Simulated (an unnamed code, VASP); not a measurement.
Two plane-wave programs on CsGa2

```
Cs Ga
1.0
    -1.86192    1.86192    6.85342
     1.86192   -1.86192    6.85342
     1.86192    1.86192   -6.85342
Cs Ga
1 2
Direct
  0.00000 0.00000 0.00000
  0.28129 0.28129 0.00000
  0.71871 0.71871 0.00000
```

Alike in both runs: functional PBE; k mesh 6 × 6 × 6; occupations gaussian, width 0.1 eV; no spin polarisation.

The unnamed code relaxed the structure, and its values are those at the end. VASP's run is a single point on that final structure, the one shown.

|  | VASP | unnamed code |
| --- | --- | --- |
| version | VASP 6.6.1 | unnamed code |
| potentials or method | VASP PAW PBE potentials, release 64 (Cs_sv, Ga_d) | scalar-relativistic, plane waves, PAW |
| plane-wave cutoff (eV) | 520 | 420 |
| valence electrons in the cell | 35 | 35 |

|  | VASP | unnamed code | unnamed code less VASP |
| --- | --- | --- | --- |
| gap on the k mesh at the Fermi level (eV) | none | none | - |
| pressure (GPa) | 0.2 | 0.2 | -0.06 |
| rms of the force components (eV/Å) | 0.008 | 0.010 | +0.0018 |

A gap of «none» marks a metal or a gap that the smearing closes. With one functional, cell and mesh, what is left measures potentials, basis and numerics.

The k mesh is coarse, so the values compare programs but aren't converged. Spin-orbit coupling is off throughout.

How long it took:

|  | unnamed code | VASP |
| --- | --- | --- |
| wall time | 47 s | not given |
| run on | 1 thread | 1 core |
| processor | Intel Xeon Platinum 8259CL (Skylake/Cascade Lake) | virtual AMD Turin |
| launch command | `dft run input.yaml --threads 1 --pin off --max-ram 2560MiB --backend cpu --events-out ev --progress --plain --runs-dir out` | `mpirun -np 1 vasp_std > vasp.out` |

Each run was timed once on a shared host, so it is rough. The unnamed code's time covers its whole relaxation, of 9 steps. The unnamed code was a development build.
